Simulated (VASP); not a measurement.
Crystal: TiCo3.

```xyz
4
Lattice="3.5710 0.0000 0.0000 0.0000 3.5710 0.0000 0.0000 0.0000 3.5710" Properties=species:S:1:pos:R:3 pbc="T T T"
Ti    0.0000    0.0000    0.0000
Co    0.0000    1.7855    1.7855
Co    1.7855    0.0000    1.7855
Co    1.7855    1.7855    0.0000
```

| Property | Result |
| --- | --- |
| Program | VASP 6.6.1 |
| Task | relaxation of cell and atoms |
| Functional | PBEsol |
| Potentials or basis | VASP PAW PBE potentials, release 64 (Ti_sv, Co) |
| Cutoff | 600 eV |
| k mesh | 12 × 12 × 12 |
| Occupations | gaussian, width 0.1 eV |
| Spin | collinear spin, ferrimagnetic start |
| Starting moments | [-0.36, 1.15, 1.15, 1.15] μB |

At the start: pressure -8.0 GPa; volume 11.38 Å³/atom.

Problem. Where does the relaxation end?

Solution. Over 3 steps the energy falls by 11.7 meV/atom and the volume is 10.95 Å³/atom (-3.8 %); space group Pm-3m (No. 221, to 0.1 Å) before and after; moment 0.67 μB per cell.

The path:
```tsv
step	energy change (eV)	largest force (eV/Å)	pressure (GPa)	volume (Å³)
1	0.0000	0.0000	-8.02	45.54
2	0.0183	0.0000	11.47	41.88
3	-0.0469	0.0000	-0.04	43.79
```

Final structure:
```
Ti Co
1.0
     3.52475    0.00000    0.00000
     0.00000    3.52475    0.00000
     0.00000    0.00000    3.52475
Ti Co
1 3
Direct
  0.00000 0.00000 0.00000
  0.00000 0.50000 0.50000
  0.50000 0.00000 0.50000
  0.50000 0.50000 0.00000
```

Caveat: the PAW data sets were made with another functional, which shifts forces and pressure a little.

Time and hardware: the PBEsol cell relaxation behind this (4 atoms in its input) took 16 min of wall time on one MPI rank of virtual AMD Turin. Launch command: `mpirun -np 1 vasp_std > vasp.out`. The host was shared with other jobs, which can slow a run.
